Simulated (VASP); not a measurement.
# TaRh3N4 (Pm-3m) in VASP: notebook, part 2 of 2

VASP 6.6.1.

## Step 3: Single point, PBE

This run uses another cell than the first one, of 10.36 Å³/atom.

Input file INCAR:

```
ALGO = Normal
EDIFF = 1E-6
ENCUT = 520
GGA = PE
ISIF = 2
ISMEAR = 0
LASPH = T
LCHARG = F
LREAL = F
LWAVE = F
NBANDS = 48
NELM = 60
PREC = Accurate
SIGMA = 0.1
```

Input file KPOINTS:

```
k-points
0
Gamma
  8 8 8
```

Input file POSCAR:

```
TaRh3N4
1.0
    4.3596494565      0.0000000000      0.0000000000
    0.0000000000      4.3596494565      0.0000000000
    0.0000000000      0.0000000000      4.3596494565
Ta Rh N
1 3 4
Direct
    0.0000000000      0.0000000000      0.0000000000
    0.5000000000      0.0000000000      0.5000000000
    0.5000000000      0.5000000000      0.0000000000
    0.0000000000      0.5000000000      0.5000000000
    0.5000000000      0.0000000000      0.0000000000
    0.5000000000      0.5000000000      0.5000000000
    0.0000000000      0.5000000000      0.0000000000
    0.0000000000      0.0000000000      0.5000000000
```

Potentials or basis: VASP PAW PBE potentials, release 64 (Ta_pv, Rh_pv, N).

On the command line:

```sh
> cat potpaw_PBE.64/Ta_pv/POTCAR potpaw_PBE.64/Rh_pv/POTCAR potpaw_PBE.64/N/POTCAR > POTCAR
> mpirun -np 1 vasp_std > vasp.out
```

OUTCAR:

```text
EDIFF = 1E-6
   ENCUT = 520
   GGA = PE
   ISIF = 2
   ISMEAR = 0
   LASPH = T
   LREAL = F
   NELM = 60
   PREC = Accurate

 ion  position               nearest neighbor table
   1  0.000  0.000  0.000-   5 2.18   7 2.18   8 2.18   8 2.18   7 2.18   5 2.18   2 3.08   4 3.08
                             2 3.08   3 3.08   4 3.08   3 3.08   4 3.08   2 3.08   3 3.08   4 3.08
   2  0.500  0.000  0.500-   5 2.18   6 2.18   8 2.18   5 2.18   6 2.18   8 2.18   1 3.08   3 3.08
                             1 3.08   3 3.08   4 3.08   3 3.08   3 3.08   1 3.08   4 3.08   4 3.08
   3  0.500  0.500  0.000-   5 2.18   6 2.18   7 2.18   6 2.18   5 2.18   7 2.18   2 3.08   4 3.08
                             1 3.08   1 3.08   2 3.08   2 3.08   2 3.08   1 3.08   4 3.08   4 3.08
   4  0.000  0.500  0.500-   6 2.18   7 2.18   8 2.18   7 2.18   8 2.18   6 2.18   1 3.08   3 3.08
                             1 3.08   1 3.08   2 3.08   2 3.08   1 3.08   2 3.08   3 3.08   3 3.08
   5  0.500  0.000  0.000-   1 2.18   2 2.18   3 2.18   2 2.18   3 2.18   1 2.18
   6  0.500  0.500  0.500-   2 2.18   3 2.18   4 2.18   3 2.18   2 2.18   4 2.18
   7  0.000  0.500  0.000-   1 2.18   3 2.18   4 2.18   4 2.18   1 2.18   3 2.18
   8  0.000  0.000  0.500-   1 2.18   2 2.18   4 2.18   1 2.18   4 2.18   2 2.18

  LATTYP: Found a simple cubic cell.
 ALAT       =     4.3596494565

  Lattice vectors:

 A1 = (   4.3596494565,   0.0000000000,   0.0000000000)
 A2 = (   0.0000000000,   4.3596494565,   0.0000000000)
 A3 = (   0.0000000000,   0.0000000000,   4.3596494565)

Analysis of symmetry for initial positions (statically):
=====================================================================
 Subroutine PRICEL returns:
 Original cell was already a primitive cell.

 Routine SETGRP: Setting up the symmetry group for a
 simple cubic supercell.

 Subroutine GETGRP returns: Found 48 space group operations
 (whereof 48 operations were pure point group operations)
 out of a pool of 48 trial point group operations.

The static configuration has the point symmetry O_h .

Analysis of symmetry for dynamics (positions and initial velocities):
=====================================================================
 Subroutine PRICEL returns:
 Original cell was already a primitive cell.

 Routine SETGRP: Setting up the symmetry group for a
 simple cubic supercell.

 Subroutine GETGRP returns: Found 48 space group operations
 (whereof 48 operations were pure point group operations)
 out of a pool of 48 trial point group operations.

The dynamic configuration has the point symmetry O_h .

 Subroutine INISYM returns: Found 48 space group operations
 (whereof 48 operations are pure point group operations),
 and found     1 'primitive' translations

----------------------------------------------------------------------------------------

                                     Primitive cell

  volume of cell :      82.8619

  direct lattice vectors                    reciprocal lattice vectors
     4.359649456  0.000000000  0.000000000     0.229376240  0.000000000  0.000000000
     0.000000000  4.359649456  0.000000000     0.000000000  0.229376240  0.000000000
     0.000000000  0.000000000  4.359649456     0.000000000  0.000000000  0.229376240

  length of vectors
     4.359649456  4.359649456  4.359649456     0.229376240  0.229376240  0.229376240

  position of ions in fractional coordinates (direct lattice)
[... 72 lines left out ...]
 [... further k-points ...]
   k-points           NKPTS =     35   k-points in BZ     NKDIM =     35   number of bands    NBANDS=     48
   number of dos      NEDOS =    301   number of ions     NIONS =      8
   total plane-waves  NPLWV =  32768
   dimension x,y,z NGX =    32 NGY =   32 NGZ =   32
   dimension x,y,z NGXF=    64 NGYF=   64 NGZF=   64
   ions per type =               1   3   4
   NGX,Y,Z   is equivalent  to a cutoff of  12.20, 12.20, 12.20 a.u.
   NGXF,Y,Z  is equivalent  to a cutoff of  24.41, 24.41, 24.41 a.u.
 SYSTEM =  unknown system
   PREC   = accura    normal or accurate (medium, high low for compatibility)
   ISTART =      0    job   : 0-new  1-cont  2-samecut
   ICHARG =      2    charge: 1-file 2-atom 10-const
   ISPIN  =      1    spin polarized calculation?
   LNONCOLLINEAR =      F non collinear calculations
   LSORBIT =      F    spin-orbit coupling
   LASPH  =      T    aspherical Exc in radial PAW
   ENCUT  =  520.0 eV  38.22 Ry    6.18 a.u.   8.11  8.11  8.11*2*pi/ulx,y,z
   NELM   =     60;   NELMIN=  2; NELMDL= -5     # of ELM steps
   EDIFF  = 0.1E-05   stopping-criterion for ELM
   LREAL  =      F    real-space projection
   EDIFFG = 0.1E-04   stopping-criterion for IOM
   NSW    =      0    number of steps for IOM
   IBRION =     -1    ionic relax: 0-MD 1-quasi-New 2-CG
   NFREE  =      0    steps in history (QN), initial steepest desc. (CG)
   ISIF   =      2    stress and relaxation
   ISYM   =      2    0-nonsym 1-usesym 2-fastsym
   POTIM  = 0.5000    time-step for ionic-motion
   TEBEG  =    0.0;   TEEND  =   0.0 temperature during run
   PSTRESS=    0.0 pullay stress
   NELECT =      76.0000    total number of electrons
   NUPDOWN=      -1.0000    fix difference up-down
   EMIN   =  10.00;   EMAX   =-10.00  energy-range for DOS
   EFERMI =   0.00;   METHOD = LEGACY
   ISMEAR =     0;   SIGMA  =   0.10  broadening in eV -4-tet -1-fermi 0-gaus
   EFERMI_NEDOS =   21; number of points for ismear=-14 and -15
   IALGO  =     38    algorithm
   IMIX   =      4    mixing-type and parameters
     AMIX     =   0.40;   BMIX     =  1.00
     AMIX_MAG =   1.60;   BMIX_MAG =  1.00
  volume/ion in A,a.u.               =      10.36        69.90
  Fermi-wavevector in a.u.,A,eV,Ry     =   1.590601  3.005799 34.422877  2.530010
  Thomas-Fermi vector in A             =   2.689270
   LORBIT       =      0    0 simple, 1 ext, 2 COOP (PROOUT), +10 PAW based schemes
   GGA     = PE    functional components
   LHFCALC =     F    Hartree Fock is set to
   AEXX    =    0.0000 exact exchange contribution
   IVDW    =     0    specifies the selected vdW correction
   LEPSILON=     F    determine dielectric tensor
   LRPA    =     F    only Hartree local field effects (RPA)
 non-spin polarized calculation
 Gauss-broadening in eV      SIGMA  =   0.10
  energy-cutoff  :      520.00
  volume of cell :       82.86
 maximum number of plane-waves:      2272
   NGX = 17   NGY = 17   NGZ = 17

 number of electron      76.0000037 magnetization

 Free energy of the ion-electron system (eV)
  ---------------------------------------------------
  ext. energy  EPLUGINS =         0.00000000
  ---------------------------------------------------
  free energy    TOTEN  =       -64.75757179 eV

  energy without entropy =      -64.74285290  energy(sigma->0) =      -64.75021234

 E-fermi :  10.3720     XC(G=0): -13.4955

 val. band max:       10.3546115251   @ k =   0.3750   0.0000   0.0000
 cond. band min:      10.3741872264   @ k =   0.2500   0.1250   0.0000
 fundamental gap:      0.0195757013
 Fermi energy:        10.3720360253

 k-point     1 :       0.0000    0.0000    0.0000
  band No.  band energies     occupation
      1     -36.5804      2.00000
      2     -36.5804      2.00000
      3     -36.5804      2.00000
      4     -36.5426      2.00000
      5     -36.5426      2.00000
      6     -36.5426      2.00000
[... 1213 lines left out ...]
     47      14.5372      0.00000
     48      17.4796      0.00000

 [... further k-points ...]

------------------------ aborting loop because EDIFF is reached ----------------------------------------

  FORCE on cell =-STRESS in cart. coord.  units (eV):
  Direction    XX          YY          ZZ          XY          YZ          ZX
  --------------------------------------------------------------------------------------
  -------------------------------------------------------------------------------------
  Total        0.1064901      0.1064901      0.1064901     -0.0000000      0.0000000     -0.0000000
  in kB        2.0590408      2.0590408      2.0590408     -0.0000000      0.0000000     -0.0000000
  external PRESSURE =       2.0590408 kB  Pullay stress =       0.0000000 kB

 VOLUME and BASIS-vectors are now :
 -----------------------------------------------------------------------------
  energy-cutoff  :      520.00
  volume of cell :       82.86
      direct lattice vectors                 reciprocal lattice vectors
     4.359649456  0.000000000  0.000000000     0.229376240  0.000000000  0.000000000
     0.000000000  4.359649456  0.000000000     0.000000000  0.229376240  0.000000000
     0.000000000  0.000000000  4.359649456     0.000000000  0.000000000  0.229376240

 POSITION                                       TOTAL-FORCE (eV/Angst)
 -----------------------------------------------------------------------------------
      0.00000      0.00000      0.00000         0.000000      0.000000      0.000000
      2.17982      0.00000      2.17982         0.000000      0.000000      0.000000
      2.17982      2.17982      0.00000         0.000000      0.000000      0.000000
      0.00000      2.17982      2.17982         0.000000      0.000000      0.000000
      2.17982      0.00000      0.00000         0.000000      0.000000      0.000000
      2.17982      2.17982      2.17982         0.000000      0.000000      0.000000
      0.00000      2.17982      0.00000         0.000000      0.000000      0.000000
      0.00000      0.00000      2.17982         0.000000      0.000000      0.000000
 -----------------------------------------------------------------------------------
    total drift:                                0.000000     -0.000000     -0.000000

  FREE ENERGIE OF THE ION-ELECTRON SYSTEM (eV)
  ---------------------------------------------------
  free  energy   TOTEN  =       -64.7575717859 eV

  energy  without entropy=      -64.7428528978  energy(sigma->0) =      -64.75021234
```

Run time: 2.4 min. Hardware: 1 thread of Intel Xeon 8259CL, shared host; peak memory 0.22 GiB.

Results:

| Property | Result |
| --- | --- |
| Free energy | -64.7576 eV |
| Pressure | 0.2 GPa |
| Band gap on the k mesh | zero (bands 38 and 39 overlap by 3.01 eV) |

Caveat: spin-orbit coupling is left out, which moves the levels of the heavy elements.

## Step 4: Relaxation of cell and atoms, PBE, collinear spin, ferromagnetic start

This run uses another cell than the first one, of 11.70 Å³/atom.

Input file INCAR:

```
ALGO     = Normal         # electronic algorithm
EDIFF    = 1E-6           # SCF threshold, eV
EDIFFG   = -0.08          # ionic threshold
ENCUT    = 600            # plane-wave cutoff, eV
GGA      = PE             # functional
IBRION   = 2              # ionic algorithm
ISIF     = 3              # what is computed and relaxed
ISMEAR   = 0              # smearing method
ISPIN    = 2              # spin polarisation
LASPH    = T              # aspherical terms in the spheres
LCHARG   = F              # write CHGCAR
LMAXMIX  = 4              # l up to which the mixer works
LORBIT   = 11             # projections on sites
LREAL    = F              # projectors in reciprocal space
LWAVE    = F              # write WAVECAR
MAGMOM   = 0 1 1 1 0 0 0 0 # initial moments
NELM     = 150            # most SCF steps
NSW      = 36             # ionic steps
PREC     = Accurate       # precision mode
SIGMA    = 0.15           # smearing width, eV
```

Input file KPOINTS:

```
k-points
0
Gamma
  3 3 3
```

Changes to POSCAR since step 3:

```diff
@@ -2,5 +2,5 @@
 1.0
-    4.3596494565      0.0000000000      0.0000000000
-    0.0000000000      4.3596494565      0.0000000000
-    0.0000000000      0.0000000000      4.3596494565
+    4.5400000000      0.0000000000      0.0000000000
+    0.0000000000      4.5400000000      0.0000000000
+    0.0000000000      0.0000000000      4.5400000000
 Ta Rh N
```

Potentials or basis: VASP PAW PBE potentials, release 64 (Ta_pv, Rh_pv, N).

On the command line:

```sh
> cat potpaw_PBE.64/Ta_pv/POTCAR potpaw_PBE.64/Rh_pv/POTCAR potpaw_PBE.64/N/POTCAR > POTCAR
> mpirun -np 1 vasp_std > vasp.out
```

OUTCAR:

```text
EDIFF = 1E-6
   EDIFFG = -0.08
   ENCUT = 600
   GGA = PE
   IBRION = 2
   ISIF = 3
   ISMEAR = 0
   ISPIN = 2
   LASPH = T
   LORBIT = 11
   LREAL = F
   NELM = 150
   NSW = 36
   PREC = Accurate

 ion  position               nearest neighbor table
   1  0.000  0.000  0.000-   5 2.27   7 2.27   8 2.27   8 2.27   7 2.27   5 2.27   2 3.21   4 3.21
                             2 3.21   3 3.21   4 3.21   3 3.21   4 3.21   2 3.21   3 3.21   4 3.21
   2  0.500  0.000  0.500-   5 2.27   6 2.27   8 2.27   5 2.27   6 2.27   8 2.27   1 3.21   3 3.21
                             1 3.21   3 3.21   4 3.21   3 3.21   3 3.21   1 3.21   4 3.21   4 3.21
   3  0.500  0.500  0.000-   5 2.27   6 2.27   7 2.27   6 2.27   5 2.27   7 2.27   2 3.21   4 3.21
                             1 3.21   1 3.21   2 3.21   2 3.21   2 3.21   1 3.21   4 3.21   4 3.21
   4  0.000  0.500  0.500-   6 2.27   7 2.27   8 2.27   7 2.27   8 2.27   6 2.27   1 3.21   3 3.21
                             1 3.21   1 3.21   2 3.21   2 3.21   1 3.21   2 3.21   3 3.21   3 3.21
[... 757 lines left out ...]
 spin component 1

 k-point     1 :       0.0000    0.0000    0.0000
  band No.  band energies     occupation
      1     -36.6286      1.00000
      2     -36.6286      1.00000
      3     -36.6286      1.00000
      4     -36.5909      1.00000
      5     -36.5909      1.00000
      6     -36.5909      1.00000
[... 427 lines left out ...]
  FREE ENERGIE OF THE ION-ELECTRON SYSTEM (eV)
  ---------------------------------------------------
  free  energy   TOTEN  =       -64.7802864190 eV

  energy  without entropy=      -64.7287195706  energy(sigma->0) =      -64.75450299

 reached required accuracy - stopping structural energy minimisation

 total charge

# of ion       s       p       d       tot
------------------------------------------
    1        0.307   6.248   2.119   8.674
    2        0.279   6.271   7.192  13.741
    3        0.279   6.271   7.192  13.741
    4        0.279   6.271   7.192  13.741
    5        1.226   2.433   0.000   3.659
    6        1.241   2.342   0.000   3.583
    7        1.226   2.433   0.000   3.659
    8        1.226   2.433   0.000   3.659
--------------------------------------------------
tot          6.062  34.703  23.693  64.458

 magnetization (x)

# of ion       s       p       d       tot
------------------------------------------
    1       -0.000   0.000  -0.000  -0.000
    2        0.000   0.000   0.000   0.000
    3        0.000   0.000   0.000   0.000
    4        0.000   0.000   0.000   0.000
    5        0.000   0.000   0.000   0.000
    6        0.000   0.000   0.000   0.000
    7        0.000   0.000   0.000   0.000
    8        0.000   0.000   0.000   0.000
--------------------------------------------------
tot         -0.000   0.000   0.000   0.000
```

OSZICAR:

```text
N       E                     dE             d eps       ncg     rms          rms(c)
DAV:   1     0.919553623416E+03    0.91955E+03   -0.47618E+04   752   0.193E+03
DAV:   2    -0.141117016935E+02   -0.93367E+03   -0.90186E+03   808   0.562E+02
[... 49 lines left out ...]
DAV:   3    -0.647807777004E+02    0.62583E-02   -0.13044E-02   814   0.974E-01    0.267E-01
DAV:   4    -0.647802736917E+02    0.50401E-03   -0.47085E-03   794   0.353E-01    0.808E-02
DAV:   5    -0.647802660999E+02    0.75918E-05   -0.18395E-04   854   0.926E-02    0.532E-02
DAV:   6    -0.647802866817E+02   -0.20582E-04   -0.80257E-05   808   0.503E-02    0.219E-02
DAV:   7    -0.647802859114E+02    0.77031E-06   -0.27874E-05   776   0.247E-02    0.465E-03
DAV:   8    -0.647802864190E+02   -0.50762E-06   -0.15742E-06   454   0.858E-03
   4 F= -.64780286E+02 E0= -.64754503E+02  d E =-.103770E+01  mag=     0.0000
```

CONTCAR:

```text
TaRh3N4
   1.00000000000000
     4.3564532385719135    0.0000000000000000    0.0000000000000000
     0.0000000000000000    4.3564532385719135    0.0000000000000000
    -0.0000000000000000    0.0000000000000000    4.3564532385719135
  Ta              Rh              N
     1     3     4
Direct
     0.0000000000000000    0.0000000000000000    0.0000000000000000
     0.5000000000000000    0.0000000000000000    0.5000000000000000
     0.5000000000000000    0.5000000000000000    0.0000000000000000
     0.0000000000000000    0.5000000000000000    0.5000000000000000
     0.5000000000000000    0.0000000000000000    0.0000000000000000
     0.5000000000000000    0.5000000000000000    0.5000000000000000
     0.0000000000000000    0.5000000000000000    0.0000000000000000
     0.0000000000000000    0.0000000000000000    0.5000000000000000

  0.00000000E+00  0.00000000E+00  0.00000000E+00
  0.00000000E+00  0.00000000E+00  0.00000000E+00
  0.00000000E+00  0.00000000E+00  0.00000000E+00
  0.00000000E+00  0.00000000E+00  0.00000000E+00
  0.00000000E+00  0.00000000E+00  0.00000000E+00
  0.00000000E+00  0.00000000E+00  0.00000000E+00
  0.00000000E+00  0.00000000E+00  0.00000000E+00
  0.00000000E+00  0.00000000E+00  0.00000000E+00
```

It took 4.1 min on 1 thread of Intel Xeon 8259CL, shared host; peak memory 0.24 GiB.

Results:

```
Free energy                                           : -64.7803 eV
Relaxed volume                                        : 10.33 Å³/atom
Relaxed cell                                          : a = 4.356 Å, b = 4.356 Å, c = 4.356 Å, α = 90.00°, β = 90.00°, γ = 90.00°
Space group after relaxing (to 0.1 Å)                 : Pm-3m (No. 221)
Energy gained by relaxing                             : 129.7 meV/atom
Ionic steps                                           : 4
Pressure after relaxing                               : -0.4 GPa
Band gap on the k mesh                                : zero (filled and empty bands overlap)
Net moment                                            : 0.00 μB per cell
Valence electrons inside the program's atomic spheres : Ta 8.67; Rh 13.74; N 3.66, 3.58 (each value once)
```

The path:
```csv
step,energy change (eV),largest force (eV/Å),pressure (GPa),volume (Å³)
1,0.0000,0.0000,-26.84,93.58
2,1.5779,0.0000,75.53,69.47
3,-1.0355,0.0000,-1.62,83.04
4,-1.0377,0.0000,-0.38,82.68
```

Final structure:
```cif
data_structure
_symmetry_space_group_name_H-M 'P 1'
_symmetry_Int_Tables_number 1
_cell_length_a 4.3565
_cell_length_b 4.3565
_cell_length_c 4.3565
_cell_angle_alpha 90.000
_cell_angle_beta 90.000
_cell_angle_gamma 90.000
_cell_volume 82.68
loop_
_atom_site_label
_atom_site_type_symbol
_atom_site_fract_x
_atom_site_fract_y
_atom_site_fract_z
_atom_site_occupancy
Ta1 Ta 0.00000 0.00000 0.00000 1
Rh1 Rh 0.50000 0.00000 0.50000 1
Rh2 Rh 0.50000 0.50000 0.00000 1
Rh3 Rh 0.00000 0.50000 0.50000 1
N1 N 0.50000 0.00000 0.00000 1
N2 N 0.50000 0.50000 0.50000 1
N3 N 0.00000 0.50000 0.00000 1
N4 N 0.00000 0.00000 0.50000 1
```

Levels at points of the mesh, in eV from the Fermi level:
Spin up:
```csv
k point,band 34,band 35,band 36,band 37,band 38,band 39,band 40,band 41,band 42,band 43
"(0.00, 0.00, 0.00)",-2.05,-2.05,-2.05,-1.59,-0.74,-0.74,-0.63,-0.63,-0.63,0.76
```
Spin down:
```tsv
k point	band 36	band 37	band 38	band 39	band 40	band 41
(0.00, 0.00, 0.00)	-2.05	-1.59	-0.74	-0.74	-0.63	-0.63
```

Caveat: the k points lie up to 0.48 Å⁻¹ apart in the final cell, too coarse for converged energies and pressures of a metal; spin-orbit coupling is left out, which moves the levels of the heavy elements.

## Step 5: Overview

| task | spin | cell | k mesh | cutoff (eV) | smearing | gap on the mesh (eV) | pressure (GPa) | moment (μB) |
| --- | --- | --- | --- | --- | --- | --- | --- | --- |
| single point | collinear, ferromagnetic start | a = 4.356 Å, 8 atoms | 3 × 3 × 3 | 520 | gaussian 0.15 eV | none | -0.1 | 0.00 |
| single point | off | a = 4.360 Å, 8 atoms | 8 × 8 × 8 | 520 | gaussian 0.1 eV | none | 0.2 | - |
| relaxation of cell and atoms | collinear, ferromagnetic start | relaxed from a = 4.540 Å, 8 atoms | 3 × 3 × 3 | 600 | gaussian 0.15 eV | none | -0.4 | 0.00 |

Alike in all rows: level PBE; potentials or basis VASP PAW PBE potentials, release 64 (Ta_pv, Rh_pv, N).

Caveats: some runs use coarse meshes; spin-orbit coupling is left out, which moves the levels of the heavy elements.

Absolute energies hang on the potentials; compare differences alone.

The gap in the log of VASP goes by the Fermi energy; the results here count the filled bands.